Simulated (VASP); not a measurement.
# Zr3H (P3m1) in VASP: further runs

Runs on Zr3H. Level: PBE. Tasks: single point, relaxation of cell and atoms.

Program: VASP 6.6.1. These are calculated values, not measurements. Logs are shortened: lines on timing, memory, paths and dates and some standing lists are left out, and cuts for length are marked.

## (1) The cell of the first run

It takes space group P3m1 (No. 156, trigonal). Conventional cell: a = 3.257 Å, b = 3.257 Å, c = 8.041 Å, α = 90.00°, β = 90.00°, γ = 120.00°. Zr (site symmetry 3m) has 1 H at 2.05 Å within 2.7 Å. Within 2.7 Å of Zr (site symmetry 3m) lie 3 H at 2.05 Å. Zr (site symmetry 3m) has 12 Zr at 3.20 to 3.26 Å and 3 H at 3.89 Å within 4.2 Å. Within 2.7 Å of H (site symmetry 3m) lie 4 Zr at 2.05 Å.

## (2) Single point, PBE

Input file INCAR:

```
ALGO = Normal
EDIFF = 1E-7
ENCUT = 520
GGA = PE
ISIF = 2
ISMEAR = 0
LASPH = True
LCHARG = False
LREAL = False
LWAVE = False
NBANDS = 26
NELM = 60
PREC = Accurate
SIGMA = 0.2
```

Input file KPOINTS:

```
k-points
0
Gamma
  7 7 3
```

Input file POSCAR:

```
Zr3H
1.0
    3.2567752043      0.0000000000      0.0000000000
   -1.6283876021      2.8204500613      0.0000000000
    0.0000000000      0.0000000000      8.0409579400
Zr H
3 1
Direct
    0.0000000000      0.0000000000     -0.0098030729
    0.3333333333      0.6666666667      0.3460390551
    0.6666666667      0.3333333333      0.6683542227
    0.0000000000      0.0000000000      0.2454097952
```

Potentials or basis: VASP PAW PBE potentials, release 64 (Zr_sv, H).

The run is started by

```console
$ cat potpaw_PBE.64/Zr_sv/POTCAR potpaw_PBE.64/H/POTCAR > POTCAR
$ mpirun -np 1 vasp_std > vasp.out
```

OUTCAR:

```text
EDIFF = 1E-7
   ENCUT = 520
   GGA = PE
   ISIF = 2
   ISMEAR = 0
   LASPH = True
   LREAL = False
   NELM = 60
   PREC = Accurate

 ion  position               nearest neighbor table
   1  0.000  0.000  0.990-   4 2.05   3 3.20   3 3.20   3 3.20   2 3.42   2 3.42   2 3.42
   2  0.333  0.667  0.346-   4 2.05   4 2.05   4 2.05   3 3.20   3 3.20   3 3.20   1 3.42   1 3.42
                             1 3.42
   3  0.667  0.333  0.668-   1 3.20   1 3.20   1 3.20   2 3.20   2 3.20   2 3.20
   4  0.000  0.000  0.245-   2 2.05   2 2.05   2 2.05   1 2.05

  LATTYP: Found a hexagonal cell.
 ALAT       =     3.2567752043
 C/A-ratio  =     2.4689938469

  Lattice vectors:

 A1 = (   3.2567752043,   0.0000000000,   0.0000000000)
 A2 = (  -1.6283876021,   2.8204500613,   0.0000000000)
 A3 = (   0.0000000000,   0.0000000000,   8.0409579400)

Analysis of symmetry for initial positions (statically):
=====================================================================
 Subroutine PRICEL returns:
 Original cell was already a primitive cell.

 Routine SETGRP: Setting up the symmetry group for a
 hexagonal supercell.

 Subroutine GETGRP returns: Found  6 space group operations
 (whereof  6 operations were pure point group operations)
 out of a pool of 24 trial point group operations.

The static configuration has the point symmetry C_3v.

Analysis of symmetry for dynamics (positions and initial velocities):
=====================================================================
 Subroutine PRICEL returns:
 Original cell was already a primitive cell.

 Routine SETGRP: Setting up the symmetry group for a
 hexagonal supercell.

 Subroutine GETGRP returns: Found  6 space group operations
 (whereof  6 operations were pure point group operations)
 out of a pool of 24 trial point group operations.

The dynamic configuration has the point symmetry C_3v.

 Subroutine INISYM returns: Found  6 space group operations
 (whereof  6 operations are pure point group operations),
 and found     1 'primitive' translations

----------------------------------------------------------------------------------------

                                     Primitive cell

  volume of cell :      73.8608

  direct lattice vectors                    reciprocal lattice vectors
     3.256775204  0.000000000  0.000000000     0.307052203  0.177276672  0.000000000
    -1.628387602  2.820450061  0.000000000     0.000000000  0.354553344  0.000000000
     0.000000000  0.000000000  8.040957940     0.000000000  0.000000000  0.124363292

  length of vectors
     3.256775204  3.256775204  8.040957940     0.354553344  0.354553344  0.124363292

  position of ions in fractional coordinates (direct lattice)
     0.000000000  0.000000000  0.990196927
     0.333333333  0.666666667  0.346039055
     0.666666667  0.333333333  0.668354223
     0.000000000  0.000000000  0.245409795

  ion indices of the primitive-cell ions
   primitive index   ion index
                 1           1
                 2           2
                 3           3
                 4           4

----------------------------------------------------------------------------------------

 KPOINTS: k-points

Automatic generation of k-mesh.
 Grid dimensions read from file:
 generate k-points for:    7    7    3

 Generating k-lattice:

  Cartesian coordinates                     Fractional coordinates (reciprocal lattice)
     0.043864600  0.025325239  0.000000000     0.142857143  0.000000000  0.000000000
     0.000000000  0.050650478  0.000000000     0.000000000  0.142857143  0.000000000
     0.000000000  0.000000000  0.041454431     0.000000000  0.000000000  0.333333333

  Length of vectors
     0.050650478  0.050650478  0.041454431

  Shift w.r.t. Gamma in fractional coordinates (k-lattice)
     0.000000000  0.000000000  0.000000000

 Subroutine IBZKPT returns following result:
 ===========================================

 Found     20 irreducible k-points:

 Following reciprocal coordinates:
            Coordinates               Weight
  0.000000  0.000000  0.000000      1.000000
  0.142857  0.000000  0.000000      6.000000
  0.285714 -0.000000  0.000000      6.000000
  0.428571 -0.000000  0.000000      6.000000
  0.142857  0.142857  0.000000      6.000000
  0.285714  0.142857  0.000000     12.000000
[... 12 lines left out ...]
  0.428571  0.142857  0.333333     12.000000
  0.285714  0.285714  0.333333     12.000000
   k-points           NKPTS =     20   k-points in BZ     NKDIM =     20   number of bands    NBANDS=     26
   number of dos      NEDOS =    301   number of ions     NIONS =      4
   total plane-waves  NPLWV =  34560
   dimension x,y,z NGX =    24 NGY =   24 NGZ =   60
   dimension x,y,z NGXF=    48 NGYF=   48 NGZF=  120
   ions per type =               3   1
   NGX,Y,Z   is equivalent  to a cutoff of  12.25, 12.25, 12.40 a.u.
   NGXF,Y,Z  is equivalent  to a cutoff of  24.50, 24.50, 24.81 a.u.
 SYSTEM =  unknown system
   PREC   = accura    normal or accurate (medium, high low for compatibility)
   ISTART =      0    job   : 0-new  1-cont  2-samecut
   ICHARG =      2    charge: 1-file 2-atom 10-const
   ISPIN  =      1    spin polarized calculation?
   LNONCOLLINEAR =      F non collinear calculations
   LSORBIT =      F    spin-orbit coupling
   LASPH  =      T    aspherical Exc in radial PAW
   ENCUT  =  520.0 eV  38.22 Ry    6.18 a.u.   6.06  6.06 14.95*2*pi/ulx,y,z
   NELM   =     60;   NELMIN=  2; NELMDL= -5     # of ELM steps
   EDIFF  = 0.1E-06   stopping-criterion for ELM
   LREAL  =      F    real-space projection
   EDIFFG = 0.1E-05   stopping-criterion for IOM
   NSW    =      0    number of steps for IOM
   IBRION =     -1    ionic relax: 0-MD 1-quasi-New 2-CG
   NFREE  =      0    steps in history (QN), initial steepest desc. (CG)
   ISIF   =      2    stress and relaxation
   ISYM   =      2    0-nonsym 1-usesym 2-fastsym
   POTIM  = 0.5000    time-step for ionic-motion
   TEBEG  =    0.0;   TEEND  =   0.0 temperature during run
   PSTRESS=    0.0 pullay stress
   NELECT =      37.0000    total number of electrons
   NUPDOWN=      -1.0000    fix difference up-down
   EMIN   =  10.00;   EMAX   =-10.00  energy-range for DOS
   EFERMI =   0.00;   METHOD = LEGACY
   ISMEAR =     0;   SIGMA  =   0.20  broadening in eV -4-tet -1-fermi 0-gaus
   EFERMI_NEDOS =   21; number of points for ismear=-14 and -15
   IALGO  =     38    algorithm
   IMIX   =      4    mixing-type and parameters
     AMIX     =   0.40;   BMIX     =  1.00
     AMIX_MAG =   1.60;   BMIX_MAG =  1.00
  volume/ion in A,a.u.               =      18.47       124.61
  Fermi-wavevector in a.u.,A,eV,Ry     =   1.300182  2.456987 23.000277  1.690473
  Thomas-Fermi vector in A             =   2.431397
   LORBIT       =      0    0 simple, 1 ext, 2 COOP (PROOUT), +10 PAW based schemes
   GGA     = PE    functional components
   LHFCALC =     F    Hartree Fock is set to
   AEXX    =    0.0000 exact exchange contribution
   IVDW    =     0    specifies the selected vdW correction
   LEPSILON=     F    determine dielectric tensor
   LRPA    =     F    only Hartree local field effects (RPA)
 non-spin polarized calculation
 Gauss-broadening in eV      SIGMA  =   0.20
  energy-cutoff  :      520.00
  volume of cell :       73.86
 maximum number of plane-waves:      2009
   NGX = 13   NGY = 13   NGZ = 29

 number of electron      37.0000001 magnetization

 Free energy of the ion-electron system (eV)
  ---------------------------------------------------
  ext. energy  EPLUGINS =         0.00000000
  ---------------------------------------------------
  free energy    TOTEN  =       -29.53619915 eV

  energy without entropy =      -29.44803457  energy(sigma->0) =      -29.49211686

 E-fermi :   8.3788     XC(G=0): -10.9845

 val. band max:        8.3540401209   @ k =   0.1429   0.0000   0.3333
 cond. band min:       8.4173990354   @ k =   0.1429   0.1429   0.0000
 fundamental gap:      0.0633589144
 Fermi energy:         8.3787552620

 k-point     1 :       0.0000    0.0000    0.0000
  band No.  band energies     occupation
      1     -40.3991      2.00000
      2     -40.3147      2.00000
      3     -40.1751      2.00000
      4     -18.6224      2.00000
      5     -18.5638      2.00000
      6     -18.0766      2.00000
[... 18 lines left out ...]
     25      11.6370      0.00000
     26      11.6370      0.00000

 k-point     2 :       0.1429    0.0000    0.0000
  band No.  band energies     occupation
      1     -40.3827      2.00000
      2     -40.2999      2.00000
      3     -40.1628      2.00000
      4     -18.6046      2.00000
      5     -18.5423      2.00000
      6     -18.1923      2.00000
[... 18 lines left out ...]
     25      11.2034      0.00000
     26      11.4100      0.00000

 k-point     3 :       0.2857   -0.0000    0.0000
  band No.  band energies     occupation
      1     -40.3459      2.00000
      2     -40.2659      2.00000
      3     -40.1352      2.00000
      4     -18.6199      2.00000
      5     -18.5618      2.00000
      6     -18.4189      2.00000
[... 18 lines left out ...]
     25      11.3106      0.00000
     26      11.5341      0.00000

 k-point     4 :       0.4286   -0.0000    0.0000
  band No.  band energies     occupation
      1     -40.3162      2.00000
      2     -40.2380      2.00000
      3     -40.1133      2.00000
      4     -18.7424      2.00000
      5     -18.6998      2.00000
      6     -18.6225      2.00000
[... 18 lines left out ...]
     25      12.9315      0.00000
     26      13.0399      0.00000

 k-point     5 :       0.1429    0.1429    0.0000
  band No.  band energies     occupation
      1     -40.3561      2.00000
      2     -40.2754      2.00000
      3     -40.1429      2.00000
      4     -18.5942      2.00000
      5     -18.5358      2.00000
      6     -18.3308      2.00000
[... 18 lines left out ...]
     25      10.8673      0.00000
     26      11.5530      0.00000

 k-point     6 :       0.2857    0.1429    0.0000
  band No.  band energies     occupation
      1     -40.3229      2.00000
      2     -40.2441      2.00000
      3     -40.1182      2.00000
      4     -18.6610      2.00000
      5     -18.6186      2.00000
      6     -18.5296      2.00000
[... 311 lines left out ...]
 k-point    17 :       0.2857    0.1429    0.3333
  band No.  band energies     occupation
      1     -40.3225      2.00000
      2     -40.2449      2.00000
      3     -40.1179      2.00000
      4     -18.6672      2.00000
      5     -18.6090      2.00000
      6     -18.5249      2.00000
[... 18 lines left out ...]
     25      11.3342      0.00000
     26      12.8480      0.00000

 k-point    18 :      -0.1429    0.4286    0.3333
  band No.  band energies     occupation
      1     -40.3227      2.00000
      2     -40.2446      2.00000
      3     -40.1180      2.00000
      4     -18.6342      2.00000
      5     -18.6025      2.00000
      6     -18.5122      2.00000
[... 18 lines left out ...]
     25      11.9637      0.00000
     26      12.6006      0.00000

 k-point    19 :       0.4286    0.1429    0.3333
  band No.  band energies     occupation
      1     -40.3082      2.00000
      2     -40.2298      2.00000
      3     -40.1074      2.00000
      4     -18.7467      2.00000
      5     -18.6728      2.00000
      6     -18.5779      2.00000
[... 18 lines left out ...]
     25      12.6486      0.00000
     26      12.9869      0.00000

 k-point    20 :       0.2857    0.2857    0.3333
  band No.  band energies     occupation
      1     -40.3047      2.00000
      2     -40.2262      2.00000
      3     -40.1047      2.00000
      4     -18.6532      2.00000
      5     -18.6166      2.00000
      6     -18.5188      2.00000
[... 18 lines left out ...]
     25      12.3015      0.00000
     26      13.0397      0.00000

------------------------ aborting loop because EDIFF is reached ----------------------------------------

  FORCE on cell =-STRESS in cart. coord.  units (eV):
  Direction    XX          YY          ZZ          XY          YZ          ZX
  --------------------------------------------------------------------------------------
  -------------------------------------------------------------------------------------
  Total        0.0082338      0.0082338     -0.0864508      0.0000000      0.0000000      0.0000000
  in kB        0.1786065      0.1786065     -1.8752770      0.0000000      0.0000000      0.0000000
  external PRESSURE =      -0.5060213 kB  Pullay stress =       0.0000000 kB

 VOLUME and BASIS-vectors are now :
 -----------------------------------------------------------------------------
  energy-cutoff  :      520.00
  volume of cell :       73.86
      direct lattice vectors                 reciprocal lattice vectors
     3.256775204  0.000000000  0.000000000     0.307052203  0.177276672  0.000000000
    -1.628387602  2.820450061  0.000000000     0.000000000  0.354553344  0.000000000
     0.000000000  0.000000000  8.040957940     0.000000000  0.000000000  0.124363292

 POSITION                                       TOTAL-FORCE (eV/Angst)
 -----------------------------------------------------------------------------------
      0.00000      0.00000      7.96213         0.000000     -0.000000      0.028868
     -0.00000      1.88030      2.78249         0.000000      0.000000      0.035063
      1.62839      0.94015      5.37421        -0.000000      0.000000     -0.014934
      0.00000      0.00000      1.97333         0.000000     -0.000000     -0.048997
 -----------------------------------------------------------------------------------
    total drift:                               -0.000000     -0.000000      0.000067

  FREE ENERGIE OF THE ION-ELECTRON SYSTEM (eV)
  ---------------------------------------------------
  free  energy   TOTEN  =       -29.5361991490 eV

  energy  without entropy=      -29.4480345719  energy(sigma->0) =      -29.49211686
```

Wall time 40 s (1 thread of Intel Xeon Platinum 8488C (Sapphire Rapids), shared host); peak memory 0.18 GiB.

Results:

* Free energy: -29.5362 eV
* Pressure: -0.1 GPa
* Largest force: 0.049 eV/Å
* Band gap on the k mesh: zero (an odd number of electrons rules out a gap without spin polarisation)

Forces in eV/Å, atoms in the order of the input:
```
Zr   0.000  0.000  0.029
Zr   0.000  0.000  0.035
Zr   0.000  0.000 -0.015
H    0.000  0.000 -0.049
```

Stress tensor (GPa, compression positive):
```
 0.02  0.00  0.00
 0.00  0.02  0.00
 0.00  0.00 -0.19
```

Levels at points of the mesh, in eV from the Fermi level:
| k point | band 16 | band 17 | band 18 | band 19 | band 20 | band 21 |
| --- | --- | --- | --- | --- | --- | --- |
| (0.00, 0.00, 0.00) | -1.07 | 0.25 | 0.80 | 0.80 | 0.97 | 1.08 |

(Part 1 of 2 ends here.)

The gap in the log of VASP goes by the Fermi energy; the results here count the filled bands.